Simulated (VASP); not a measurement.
**P: single point with PBE+D3(BJ)**

P:

```
P
1.0
     1.65820   -5.24200    0.00000
     1.65820    5.24200    0.00000
     0.00000    0.00000    4.37930
P
4
Direct
  0.89760 0.10240 0.07979
  0.60240 0.39760 0.57979
  0.10240 0.89760 0.92021
  0.39760 0.60240 0.42021
```

```json
{"Program": "VASP 6.6.1", "Task": "single point", "Functional": "PBE", "Dispersion": "D3(BJ)", "Potentials or basis": "VASP PAW PBE potentials, release 64 (P)", "Cutoff": "520 eV", "k mesh": "14 × 14 × 10", "Occupations": "gaussian, width 0.1 eV", "Spin": "no spin polarisation"}
```

The pressure is -2.1 GPa, the largest force is 0.056 eV/Å and the band gap on the k mesh is zero (bands 10 and 11 overlap by 0.02 eV). The dispersion energy per atom is -0.367 eV.

Forces on the atoms (eV/Å):
```
P    0.000 -0.039  0.040
P    0.000  0.039  0.040
P    0.000  0.039 -0.040
P    0.000 -0.039 -0.040
```

Stress tensor (GPa, compression positive):
```
-2.21  0.00  0.00
 0.00 -1.69  0.00
 0.00  0.00 -2.29
```

Levels at points of the mesh, in eV from the Fermi level:
```tsv
k point	band 6	band 7	band 8	band 9	band 10	band 11	band 12	band 13	band 14	band 15
(0.00, 0.00, 0.00)	-4.77	-4.03	-2.92	-2.59	-1.46	0.67	1.12	1.86	2.99	5.21
(0.50, 0.00, 0.00)	-5.32	-3.38	-3.38	-2.75	-2.75	0.72	0.72	1.10	1.10	3.22
(0.50, 0.50, 0.00)	-5.59	-4.21	-2.27	-1.71	-0.15	0.21	0.68	2.23	2.79	5.48
(0.00, 0.00, 0.50)	-4.86	-3.16	-3.16	-1.32	-1.32	1.38	1.38	2.49	2.49	4.80
(0.50, 0.00, 0.50)	-5.68	-5.63	-5.63	-2.03	-2.03	1.59	1.59	3.87	3.87	5.46
(0.50, 0.50, 0.50)	-3.22	-2.64	-2.64	-1.67	-1.67	1.34	1.34	2.47	2.47	2.91
```

Run time: 7.2 min on 1 thread of AMD EPYC 7R13 Processor (Zen 3), with other jobs on the host, peak memory 0.44 GiB.
